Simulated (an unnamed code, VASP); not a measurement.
One calculation of Sc2GaS, two programs

```
Sc Ga S
1.0
     4.96931    0.00000    0.00000
    -2.48466    4.30355    0.00000
     0.00000    0.00000    5.03133
Sc Ga S
2 1 1
Direct
  0.33333 0.66667 0.00000
  0.66667 0.33333 0.00000
  0.00000 0.00000 0.00000
  0.00000 0.00000 0.50000
```

Alike in both runs: functional PBE; k mesh 12 × 12 × 10; occupations gaussian, width 0.1 eV; no spin polarisation.

The unnamed code relaxed the structure, and its values are those at the end. VASP's run is a single point on that final structure, the one shown.

|  | VASP | unnamed code |
| --- | --- | --- |
| version | VASP 6.6.1 | unnamed code |
| potentials or method | VASP PAW PBE potentials, release 64 (Sc_sv, Ga_d, S) | scalar-relativistic, plane waves, PAW |
| plane-wave cutoff (eV) | 520 | 420 |
| valence electrons in the cell | 41 | 41 |

|  | VASP | unnamed code | unnamed code less VASP |
| --- | --- | --- | --- |
| gap on the k mesh at the Fermi level (eV) | none | none | - |
| pressure (GPa) | 0.0 | 0.0 | -0.05 |

A gap of «none» marks a metal or a gap that the smearing closes. The functional is the same, so the differences come from potentials, cutoffs and numerics.

Run times:

- unnamed code: 114 s of wall time on 1 thread of an Intel Xeon Platinum 8175M (Skylake/Cascade Lake), started by `dft run input.yaml --threads 1 --pin off --max-ram 2560MiB --backend cpu --events-out ev --progress --plain --runs-dir out`.

Each run was timed once on a shared host, so it is rough. The unnamed code's time covers its whole relaxation, of 4 steps. The unnamed code was a development build.
